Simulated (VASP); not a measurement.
## MgMo (L11 type): electric field gradients with PBEsol

MgMo (L11 type):

```xyz
2
Lattice="1.4079 -0.8128 4.8762 0.0000 1.6256 4.8762 -1.4079 -0.8128 4.8762" Properties=species:S:1:pos:R:3 pbc="T T T"
Mg    0.0000    0.0000    0.0000
Mo    0.0000    0.0000    7.3143
```

* Program: VASP 6.6.1
* Task: electric field gradients
* Functional: PBEsol
* Potentials or basis: VASP PAW PBE potentials, release 64 (Mg, Mo_sv)
* Cutoff: 520 eV
* k mesh: 10 × 10 × 10
* Occupations: fermi-dirac, width 0.03 eV
* Spin: no spin polarisation
* Dipole correction: no
* Further INCAR settings: ALGO = Normal; EDIFF = 1e-08; NBANDS = 15

```yaml
Pressure: 0.1 GPa
Band_gap_on_the_k_mesh: zero (bands 8 and 9 overlap by 1.46 eV)
Largest_electric_field_gradient_by_atom: Mg -13.1; Mo +106.6 V/Å²
```

Stress tensor (GPa, compression positive):
```
 0.43  0.00  0.00
 0.00  0.43  0.00
 0.00  0.00 -0.58
```

Levels at points of the mesh, in eV from the Fermi level:
| k point | band 6 | band 7 | band 8 | band 9 | band 10 | band 11 |
| --- | --- | --- | --- | --- | --- | --- |
| (0.00, 0.00, 0.00) | -3.66 | -0.79 | -0.17 | -0.17 | 2.25 | 2.25 |
| (0.50, 0.00, 0.00) | -3.20 | -1.46 | -0.11 | 1.22 | 3.89 | 4.38 |
| (0.50, 0.50, 0.00) | -3.33 | -0.67 | -0.56 | 1.28 | 2.33 | 4.38 |
| (0.50, 0.50, 0.50) | -5.35 | -2.10 | -0.17 | -0.17 | 2.30 | 2.30 |

Electric field gradients, principal values (V/Å²):
```csv
atom,least,middle,greatest (by size)
1 Mg,6.526,6.526,-13.052
2 Mo,-53.321,-53.321,106.641
```

It took 98 s on 1 thread of Intel Xeon 8481C, on a shared host, peak memory 0.28 GiB.

Caveat: without QUAD_EFG the Cq values of the log hold for a quadrupole moment of 1 mb, not for the nuclei; the PAW data sets were made with another functional, which shifts forces and pressure a little.
